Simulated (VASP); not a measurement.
# Y5Tl2ZnSn (P4/mmm) in VASP: notebook

Y5Tl2ZnSn is run at these levels: PBE; tasks: relaxation of cell and atoms, single point.

All numbers are computed with VASP 6.6.1; they aren't measurements. Logs are shortened: lines on timing, memory, paths and dates and some standing lists are left out, and cuts for length are marked.

**1. The cell of the first run**

Symmetry: P4/mmm, No. 123, tetragonal system. Conventional cell: a = 4.643 Å, b = 4.643 Å, c = 9.098 Å, α = 90.00°, β = 90.00°, γ = 90.00°. Within 3.1 Å of Y (site symmetry 4/mmm) lie 2 Tl at 2.37 Å. Within 3.1 Å of Y (site symmetry 2mm) lie 2 Tl at 2.36 Å and 2 Zn at 2.91 Å. Within 4.0 Å of Zn (site symmetry 4/mmm) lie 8 Y at 2.91 Å and 8 Tl at 3.94 Å. Within 3.1 Å of Tl (site symmetry 4mm) lie 5 Y at 2.36 to 2.37 Å. Sn (site symmetry 4/mmm) has 12 Y at 3.28 to 3.64 Å and 8 Tl at 4.05 Å within 4.3 Å.

The cell was generated, and may not be a known phase.

**2. Relaxation of cell and atoms, PBE**

File INCAR:

```
SYSTEM = Y5Tl2ZnSn
  PREC = Accurate
  ENCUT = 600
  EDIFF = 1E-7
  ISMEAR = 0
  SIGMA = 0.1
  LREAL = .FALSE.
  LASPH = .TRUE.
  NELM = 100
  ALGO = Normal
  ISIF = 3
  LWAVE = .FALSE.
  LCHARG = .FALSE.
  GGA = PE
  IBRION = 2
  NSW = 90
  EDIFFG = -0.04
```

File KPOINTS:

```
regular mesh
0
G
  4 4 2
  0 0 0
```

File POSCAR:

```
Y5Tl2ZnSn
1.0
    4.6429557800      0.0000000000      0.0000000000
    0.0000000000      4.6429557800      0.0000000000
    0.0000000000      0.0000000000      9.0984272400
Y Zn Tl Sn
5 1 2 1
Direct
    0.0000000000      0.0000000000      0.0000000000
    0.0000000000      0.5000000000      0.6924269800
    0.5000000000      0.0000000000      0.6924269800
    0.0000000000      0.5000000000      0.3075730200
    0.5000000000      0.0000000000      0.3075730200
    0.5000000000      0.5000000000      0.5000000000
    0.0000000000      0.0000000000      0.7394909900
    0.0000000000      0.0000000000      0.2605090100
    0.5000000000      0.5000000000      0.0000000000
```

Potentials or basis: VASP PAW PBE potentials, release 64 (Y_sv, Zn, Tl_d, Sn_d).

Started as:

```bash
> cat potpaw_PBE.64/Y_sv/POTCAR potpaw_PBE.64/Zn/POTCAR potpaw_PBE.64/Tl_d/POTCAR potpaw_PBE.64/Sn_d/POTCAR > POTCAR
> mpirun -np 1 vasp_std > vasp.out
```

OUTCAR:

```text
SYSTEM = Y5Tl2ZnSn
   PREC = Accurate
   ENCUT = 600
   EDIFF = 1E-7
   ISMEAR = 0
   LREAL = .FALSE.
   LASPH = .TRUE.
   NELM = 100
   ISIF = 3
   GGA = PE
   IBRION = 2
   NSW = 90
   EDIFFG = -0.04

 ion  position               nearest neighbor table
   1  0.000  0.000  0.000-   7 2.37   8 2.37   9 3.28   9 3.28   9 3.28   9 3.28   4 3.64   2 3.64
                             4 3.64   5 3.64   3 3.64   5 3.64   2 3.64   3 3.64
   2  0.000  0.500  0.692-   7 2.36   7 2.36   6 2.91   6 2.91   3 3.28   3 3.28   3 3.28   3 3.28
                             4 3.50   1 3.64   1 3.64   9 3.64   9 3.64
   3  0.500  0.000  0.692-   7 2.36   7 2.36   6 2.91   6 2.91   2 3.28   2 3.28   2 3.28   2 3.28
                             5 3.50   1 3.64   1 3.64   9 3.64   9 3.64
   4  0.000  0.500  0.308-   8 2.36   8 2.36   6 2.91   6 2.91   5 3.28   5 3.28   5 3.28   5 3.28
                             2 3.50   1 3.64   1 3.64   9 3.64   9 3.64
   5  0.500  0.000  0.308-   8 2.36   8 2.36   6 2.91   6 2.91   4 3.28   4 3.28   4 3.28   4 3.28
                             3 3.50   1 3.64   1 3.64   9 3.64   9 3.64
   6  0.500  0.500  0.500-   2 2.91   3 2.91   4 2.91   5 2.91   3 2.91   5 2.91   2 2.91   4 2.91

   7  0.000  0.000  0.739-   2 2.36   3 2.36   2 2.36   3 2.36   1 2.37
   8  0.000  0.000  0.261-   4 2.36   5 2.36   4 2.36   5 2.36   1 2.37
   9  0.500  0.500  0.000-   1 3.28   1 3.28   1 3.28   1 3.28   5 3.64   2 3.64   3 3.64   5 3.64
                             3 3.64   2 3.64   4 3.64   4 3.64

  LATTYP: Found a simple tetragonal cell.
 ALAT       =     4.6429557800
 C/A-ratio  =     1.9596196197

  Lattice vectors:

 A1 = (   4.6429557800,   0.0000000000,   0.0000000000)
 A2 = (   0.0000000000,   4.6429557800,   0.0000000000)
 A3 = (   0.0000000000,   0.0000000000,   9.0984272400)

Analysis of symmetry for initial positions (statically):
=====================================================================
 Subroutine PRICEL returns:
 Original cell was already a primitive cell.

 Routine SETGRP: Setting up the symmetry group for a
 simple tetragonal supercell.

 Subroutine GETGRP returns: Found 16 space group operations
 (whereof 16 operations were pure point group operations)
 out of a pool of 16 trial point group operations.

The static configuration has the point symmetry D_4h.

Analysis of symmetry for dynamics (positions and initial velocities):
=====================================================================
 Subroutine PRICEL returns:
 Original cell was already a primitive cell.

 Routine SETGRP: Setting up the symmetry group for a
 simple tetragonal supercell.

 Subroutine GETGRP returns: Found 16 space group operations
 (whereof 16 operations were pure point group operations)
 out of a pool of 16 trial point group operations.

The dynamic configuration has the point symmetry D_4h.

 Subroutine INISYM returns: Found 16 space group operations
 (whereof 16 operations are pure point group operations),
 and found     1 'primitive' translations

----------------------------------------------------------------------------------------

                                     Primitive cell

  volume of cell :     196.1351

  direct lattice vectors                    reciprocal lattice vectors
     4.642955780  0.000000000  0.000000000     0.215380040  0.000000000  0.000000000
     0.000000000  4.642955780  0.000000000     0.000000000  0.215380040  0.000000000
     0.000000000  0.000000000  9.098427240     0.000000000  0.000000000  0.109909106

  length of vectors
     4.642955780  4.642955780  9.098427240     0.215380040  0.215380040  0.109909106

  position of ions in fractional coordinates (direct lattice)
     0.000000000  0.000000000  0.000000000
     0.000000000  0.500000000  0.692426980
     0.500000000  0.000000000  0.692426980
     0.000000000  0.500000000  0.307573020
     0.500000000  0.000000000  0.307573020
     0.500000000  0.500000000  0.500000000
     0.000000000  0.000000000  0.739490990
     0.000000000  0.000000000  0.260509010
     0.500000000  0.500000000  0.000000000

  ion indices of the primitive-cell ions
   primitive index   ion index
                 1           1
                 2           2
                 3           3
                 4           4
                 5           5
                 6           6
                 7           7
                 8           8
                 9           9

----------------------------------------------------------------------------------------

 KPOINTS: regular mesh

Automatic generation of k-mesh.
 Grid dimensions read from file:
 generate k-points for:    4    4    2

 Generating k-lattice:

  Cartesian coordinates                     Fractional coordinates (reciprocal lattice)
     0.053845010  0.000000000  0.000000000     0.250000000  0.000000000  0.000000000
     0.000000000  0.053845010  0.000000000     0.000000000  0.250000000  0.000000000
     0.000000000  0.000000000  0.054954553     0.000000000  0.000000000  0.500000000

  Length of vectors
     0.053845010  0.053845010  0.054954553

  Shift w.r.t. Gamma in fractional coordinates (k-lattice)
     0.000000000  0.000000000  0.000000000

 Subroutine IBZKPT returns following result:
 ===========================================

 Found     12 irreducible k-points:

 Following reciprocal coordinates:
            Coordinates               Weight
  0.000000  0.000000  0.000000      1.000000
  0.250000  0.000000  0.000000      4.000000
  0.500000  0.000000  0.000000      2.000000
  0.250000  0.250000  0.000000      4.000000
  0.500000  0.250000  0.000000      4.000000
  0.500000  0.500000  0.000000      1.000000
  0.000000  0.000000  0.500000      1.000000
  0.250000  0.000000  0.500000      4.000000
  0.500000  0.000000  0.500000      2.000000
  0.250000  0.250000  0.500000      4.000000
  0.500000  0.250000  0.500000      4.000000
  0.500000  0.500000  0.500000      1.000000
   k-points           NKPTS =     12   k-points in BZ     NKDIM =     12   number of bands    NBANDS=     64
   number of dos      NEDOS =    301   number of ions     NIONS =      9
   total plane-waves  NPLWV = 128000
   dimension x,y,z NGX =    40 NGY =   40 NGZ =   80
   dimension x,y,z NGXF=    80 NGYF=   80 NGZF=  160
   ions per type =               5   1   2   1
   NGX,Y,Z   is equivalent  to a cutoff of  14.32, 14.32, 14.62 a.u.
   NGXF,Y,Z  is equivalent  to a cutoff of  28.64, 28.64, 29.24 a.u.
 SYSTEM =  Y5Tl2ZnSn
   PREC   = accura    normal or accurate (medium, high low for compatibility)
   ISTART =      0    job   : 0-new  1-cont  2-samecut
   ICHARG =      2    charge: 1-file 2-atom 10-const
   ISPIN  =      1    spin polarized calculation?
   LNONCOLLINEAR =      F non collinear calculations
   LSORBIT =      F    spin-orbit coupling
   LASPH  =      T    aspherical Exc in radial PAW
   ENCUT  =  600.0 eV  44.10 Ry    6.64 a.u.   9.27  9.27 18.17*2*pi/ulx,y,z
   NELM   =    100;   NELMIN=  2; NELMDL= -5     # of ELM steps
   EDIFF  = 0.1E-06   stopping-criterion for ELM
   LREAL  =      F    real-space projection
   EDIFFG = -.4E-01   stopping-criterion for IOM
   NSW    =     90    number of steps for IOM
   IBRION =      2    ionic relax: 0-MD 1-quasi-New 2-CG
   NFREE  =      1    steps in history (QN), initial steepest desc. (CG)
   ISIF   =      3    stress and relaxation
   ISYM   =      2    0-nonsym 1-usesym 2-fastsym
   POTIM  = 0.5000    time-step for ionic-motion
   TEBEG  =    0.0;   TEEND  =   0.0 temperature during run
   PSTRESS=    0.0 pullay stress
   NELECT =     107.0000    total number of electrons
   NUPDOWN=      -1.0000    fix difference up-down
   EMIN   =  10.00;   EMAX   =-10.00  energy-range for DOS
   EFERMI =   0.00;   METHOD = LEGACY
   ISMEAR =     0;   SIGMA  =   0.10  broadening in eV -4-tet -1-fermi 0-gaus
   EFERMI_NEDOS =   21; number of points for ismear=-14 and -15
   IALGO  =     38    algorithm
   IMIX   =      4    mixing-type and parameters
     AMIX     =   0.40;   BMIX     =  1.00
     AMIX_MAG =   1.60;   BMIX_MAG =  1.00
  volume/ion in A,a.u.               =      21.79       147.07
  Fermi-wavevector in a.u.,A,eV,Ry     =   1.337676  2.527841 24.345955  1.789377
  Thomas-Fermi vector in A             =   2.466206
   LORBIT       =      0    0 simple, 1 ext, 2 COOP (PROOUT), +10 PAW based schemes
   GGA     = PE    functional components
   LHFCALC =     F    Hartree Fock is set to
   AEXX    =    0.0000 exact exchange contribution
   IVDW    =     0    specifies the selected vdW correction
   LEPSILON=     F    determine dielectric tensor
   LRPA    =     F    only Hartree local field effects (RPA)
 conjugate gradient relaxation of ions
 non-spin polarized calculation
 Gauss-broadening in eV      SIGMA  =   0.10
  energy-cutoff  :      600.00
  volume of cell :      196.14
 maximum number of plane-waves:      6561
 NGX is ok and might be reduce to    40

--------------------------------------- Ionic step        1  -------------------------------------------

 number of electron     106.9999994 magnetization

 Free energy of the ion-electron system (eV)
  ---------------------------------------------------
  ext. energy  EPLUGINS =         0.00000000
  ---------------------------------------------------
  free energy    TOTEN  =       -21.82571998 eV

  energy without entropy =      -21.76684576  energy(sigma->0) =      -21.79628287

 E-fermi :   6.3051     XC(G=0): -10.9849

 val. band max:        6.2929619026   @ k =   0.5000   0.2500   0.0000
 cond. band min:       6.3102398661   @ k =   0.2500   0.0000   0.0000
 fundamental gap:      0.0172779634
 Fermi energy:         6.3050892259

 k-point     1 :       0.0000    0.0000    0.0000
  band No.  band energies     occupation
      1     -35.9340      2.00000
      2     -35.9056      2.00000
      3     -35.8780      2.00000
      4     -35.7786      2.00000
      5     -35.7646      2.00000
      6     -16.9892      2.00000
[... 915 lines left out ...]
  FREE ENERGIE OF THE ION-ELECTRON SYSTEM (eV)
  ---------------------------------------------------
  free  energy   TOTEN  =       -38.3707148638 eV

  energy  without entropy=      -38.2972672752  energy(sigma->0) =      -38.33399107

 E-fermi :   4.3935     XC(G=0):  -9.6890

 val. band max:        4.3766220573   @ k =   0.5000   0.0000   0.5000
 cond. band min:       4.3950624209   @ k =   0.5000   0.2500   0.5000
 fundamental gap:      0.0184403636
 Fermi energy:         4.3935021654

 k-point     1 :       0.0000    0.0000    0.0000
  band No.  band energies     occupation
      1     -38.8013      2.00000
      2     -38.7955      2.00000
      3     -38.7845      2.00000
      4     -38.7816      2.00000
      5     -38.2622      2.00000
      6     -18.9010      2.00000
[... 793 lines left out ...]
     63       7.1653      0.00000
     64       7.1653      0.00000

[... ionic steps 4 to 37 ...]

--------------------------------------- Ionic step       38  -------------------------------------------

 number of electron     107.0000029 magnetization

------------------------ aborting loop because EDIFF is reached ----------------------------------------
[... 81 lines left out ...]
--------------------------------------- Ionic step       40  -------------------------------------------

 number of electron     107.0000026 magnetization

 Free energy of the ion-electron system (eV)
  ---------------------------------------------------
  ext. energy  EPLUGINS =         0.00000000
  ---------------------------------------------------
  free energy    TOTEN  =       -41.67509482 eV

  energy without entropy =      -41.63185083  energy(sigma->0) =      -41.65347282

 E-fermi :   3.8854     XC(G=0):  -9.3916

 val. band max:        3.8525455542   @ k =   0.5000   0.2500   0.5000
 cond. band min:       3.9297972055   @ k =   0.2500   0.0000   0.0000
 fundamental gap:      0.0772516512
 Fermi energy:         3.8854402131

 k-point     1 :       0.0000    0.0000    0.0000
  band No.  band energies     occupation
      1     -39.4013      2.00000
      2     -39.3938      2.00000
      3     -39.3885      2.00000
      4     -39.3836      2.00000
      5     -38.8000      2.00000
      6     -19.4975      2.00000
[... 829 lines left out ...]
  FREE ENERGIE OF THE ION-ELECTRON SYSTEM (eV)
  ---------------------------------------------------
  free  energy   TOTEN  =       -41.6750948171 eV

  energy  without entropy=      -41.6318508270  energy(sigma->0) =      -41.65347282

 reached required accuracy - stopping structural energy minimisation
```

Run time: 89 min. Hardware: 1 thread of Intel Xeon 6975P-C (Granite Rapids), shared host; peak memory 0.53 GiB.

Results:

```yaml
Free_energy: -41.6751 eV
Relaxed_volume: 31.51 Å³/atom
Relaxed_cell: a = 5.659 Å, b = 5.659 Å, c = 8.856 Å, α = 90.00°, β = 90.00°, γ = 90.00°
Space_group_after_relaxing_to_0.1_Å: P4/mmm (No. 123)
Energy_gained_by_relaxing: 2205.5 meV/atom
Ionic_steps: 40
Pressure_after_relaxing: 0.0 GPa
Largest_force_after_relaxing: 0.007 eV/Å
Band_gap_on_the_k_mesh: zero (an odd number of electrons rules out a gap without spin polarisation)
```

Forces in eV/Å, atoms in the order of the input:
```
Y    0.000  0.000  0.000
Y    0.000  0.000 -0.001
Y    0.000  0.000 -0.001
Y    0.000  0.000  0.001
Y    0.000  0.000  0.001
Zn   0.000  0.000  0.000
Tl   0.000  0.000  0.007
Tl   0.000  0.000 -0.007
Sn   0.000  0.000  0.000
```

Stress tensor (GPa, compression positive):
```
-0.08  0.00  0.00
 0.00 -0.08  0.00
 0.00  0.00  0.02
```

Step by step:
| step | energy change (eV) | largest force (eV/Å) | pressure (GPa) | volume (Å³) |
| --- | --- | --- | --- | --- |
| 1 | 0.0000 | 2.2173 | 58.23 | 196.14 |
| 2 | -10.6528 | 0.2897 | -6.51 | 514.23 |
| 3 | -16.5450 | 0.9959 | -0.66 | 330.81 |
| 4 | -16.5469 | 1.0113 | -0.29 | 327.66 |
| 5 | -16.7208 | 1.1223 | -0.27 | 324.63 |
| 6 | -17.2080 | 1.5491 | -0.11 | 315.06 |
| 7 | -17.1503 | 2.2384 | 1.16 | 293.79 |
| 8 | -17.3908 | 2.0814 | 0.34 | 306.16 |
| 9 | -17.3998 | 2.2108 | 0.53 | 302.48 |
| 10 | -17.4607 | 2.0998 | 0.47 | 301.75 |
| 11 | -17.6104 | 1.7533 | 0.34 | 299.55 |
| 12 | -17.7068 | 1.9592 | 0.35 | 295.04 |
| 13 | -17.8930 | 1.7955 | 0.22 | 295.12 |
| 14 | -18.2652 | 1.3600 | -0.08 | 295.31 |
| 15 | -18.3219 | 1.7685 | -0.22 | 295.46 |
| 16 | -18.3953 | 1.1308 | -0.24 | 295.44 |
| 17 | -18.5300 | 0.9650 | -0.32 | 294.62 |
| 18 | -18.8516 | 0.6280 | -0.44 | 292.14 |
| 19 | -19.1061 | 0.8149 | -0.13 | 287.06 |
| 20 | -19.2089 | 0.5046 | -0.01 | 284.72 |
| 21 | -19.3893 | 0.3428 | 0.54 | 278.53 |
| 22 | -19.3055 | 3.3745 | 3.01 | 266.10 |
| 23 | -19.4546 | 0.9492 | 1.08 | 274.94 |
| 24 | -19.4665 | 1.5899 | 1.61 | 272.05 |
| 25 | -19.5042 | 1.5722 | 1.56 | 272.28 |
| 26 | -19.6026 | 1.5199 | 1.38 | 272.96 |
| 27 | -19.6967 | 1.4002 | 1.21 | 274.17 |
| 28 | -19.7531 | 0.9701 | 0.77 | 276.46 |
| 29 | -19.8067 | 0.1763 | -0.13 | 282.12 |
| 30 | -19.8146 | 0.1536 | -0.07 | 281.87 |
| 31 | -19.8318 | 0.1155 | 0.10 | 281.09 |
| 32 | -19.8302 | 0.1253 | 0.54 | 279.44 |
| 33 | -19.8377 | 0.0943 | 0.29 | 280.36 |
| 34 | -19.8411 | 0.0902 | 0.03 | 282.11 |
| 35 | -19.8417 | 0.0880 | -0.12 | 283.16 |
| 36 | -19.8438 | 0.0745 | -0.10 | 283.14 |
| 37 | -19.8477 | 0.0717 | -0.01 | 283.08 |
| 38 | -19.8447 | 0.1735 | 0.16 | 282.96 |
| 39 | -19.8484 | 0.1022 | 0.04 | 283.05 |
| 40 | -19.8494 | 0.0071 | -0.05 | 283.56 |

Final structure:
```cif
data_structure
_symmetry_space_group_name_H-M 'P 1'
_symmetry_Int_Tables_number 1
_cell_length_a 5.6585
_cell_length_b 5.6585
_cell_length_c 8.8560
_cell_angle_alpha 90.000
_cell_angle_beta 90.000
_cell_angle_gamma 90.000
_cell_volume 283.56
loop_
_atom_site_label
_atom_site_type_symbol
_atom_site_fract_x
_atom_site_fract_y
_atom_site_fract_z
_atom_site_occupancy
Y1 Y 0.00000 0.00000 0.00000 1
Y2 Y 0.00000 0.50000 0.78486 1
Y3 Y 0.50000 0.00000 0.78486 1
Y4 Y 0.00000 0.50000 0.21515 1
Y5 Y 0.50000 0.00000 0.21515 1
Zn1 Zn 0.50000 0.50000 0.50000 1
Tl1 Tl 0.00000 0.00000 0.65608 1
Tl2 Tl 0.00000 0.00000 0.34392 1
Sn1 Sn 0.50000 0.50000 0.00000 1
```

Levels at points of the mesh, in eV from the Fermi level:
```
           k point  band 50  band 51  band 52  band 53  band 54  band 55  band 56  band 57
(0.00, 0.00, 0.00)    -1.10    -0.99    -0.82    -0.67     0.28     0.28     0.29     0.43
(0.50, 0.00, 0.00)    -0.96    -0.60    -0.37     0.07     0.20     0.36     0.38     0.63
(0.50, 0.50, 0.00)    -1.25    -1.23    -1.23    -0.18     0.31     0.33     0.33     0.41
(0.00, 0.00, 0.50)    -0.99    -0.87    -0.66    -0.50     0.17     0.26     0.31     0.31
(0.50, 0.00, 0.50)    -1.06    -1.03    -0.36    -0.12    -0.05     0.26     0.31     0.35
(0.50, 0.50, 0.50)    -0.84    -0.35    -0.35    -0.34    -0.17     0.04     0.04     0.33
```

Caveat: the volume moved by over 15 % at a fixed basis, so the end points are rough; spin-orbit coupling is left out, which moves the levels of the heavy elements.

**3. Single point, PBE**

File INCAR:

```
SYSTEM = Y5Tl2ZnSn
PREC = Accurate
ENCUT = 520
EDIFF = 1E-6
ISMEAR = 0
SIGMA = 0.1
LREAL = .False.
LASPH = .True.
NELM = 100
ALGO = Normal
ISIF = 2
LWAVE = .False.
LCHARG = .True.
GGA = PE
LELF = .True.
LVHAR = .True.
NBANDS = 64
```

File KPOINTS:

```
Automatic mesh
0
Gamma
  4 4 2
  0 0 0
```

POSCAR is that of step 2.

Potentials or basis: VASP PAW PBE potentials, release 64 (Y_sv, Zn, Tl_d, Sn_d).

Started as:

```bash
> cat potpaw_PBE.64/Y_sv/POTCAR potpaw_PBE.64/Zn/POTCAR potpaw_PBE.64/Tl_d/POTCAR potpaw_PBE.64/Sn_d/POTCAR > POTCAR
> mpirun -np 1 vasp_std > vasp.out
```

Wall time 3.8 min (1 thread of Intel Xeon 6975P-C (Granite Rapids), shared host); peak memory 0.37 GiB.

It converged, with:

- Free energy: -21.8249 eV
- Pressure: 58.2 GPa
- Largest force: 2.218 eV/Å
- Band gap on the k mesh: zero (an odd number of electrons rules out a gap without spin polarisation)

Forces on the atoms (eV/Å):
```
Y    0.000  0.000  0.000
Y    0.000  0.000 -2.218
Y    0.000  0.000 -2.218
Y    0.000  0.000  2.218
Y    0.000  0.000  2.218
Zn   0.000  0.000  0.000
Tl   0.000  0.000 -2.140
Tl   0.000  0.000  2.140
Sn   0.000  0.000  0.000
```

Stress tensor (GPa, compression positive):
```
68.16  0.00  0.00
 0.00 68.16  0.00
 0.00  0.00 38.34
```

Levels at points of the mesh, in eV from the Fermi level:
```csv
k point,band 50,band 51,band 52,band 53,band 54,band 55,band 56,band 57
"(0.00, 0.00, 0.00)",-0.30,-0.25,-0.25,-0.16,0.41,0.45,0.45,0.68
"(0.50, 0.00, 0.00)",-0.78,-0.67,-0.31,-0.11,0.06,0.39,0.50,0.66
"(0.50, 0.50, 0.00)",-1.40,-0.99,-0.99,-0.08,-0.03,-0.03,0.72,1.18
"(0.00, 0.00, 0.50)",-0.49,-0.37,-0.04,0.02,0.34,0.34,0.45,0.63
"(0.50, 0.00, 0.50)",-0.86,-0.44,-0.35,-0.34,-0.34,-0.23,-0.13,1.08
"(0.50, 0.50, 0.50)",-1.31,-0.86,-0.86,-0.60,-0.16,-0.16,0.69,0.85
```

Caveat: the stress differs along the axes, from 38 to 68 GPa; spin-orbit coupling is left out, which moves the levels of the heavy elements; forces of over 1 eV/Å act on the atoms, so gaps and moduli don't describe the material at rest.

The gap in the log of VASP goes by the Fermi energy; the results here count the filled bands.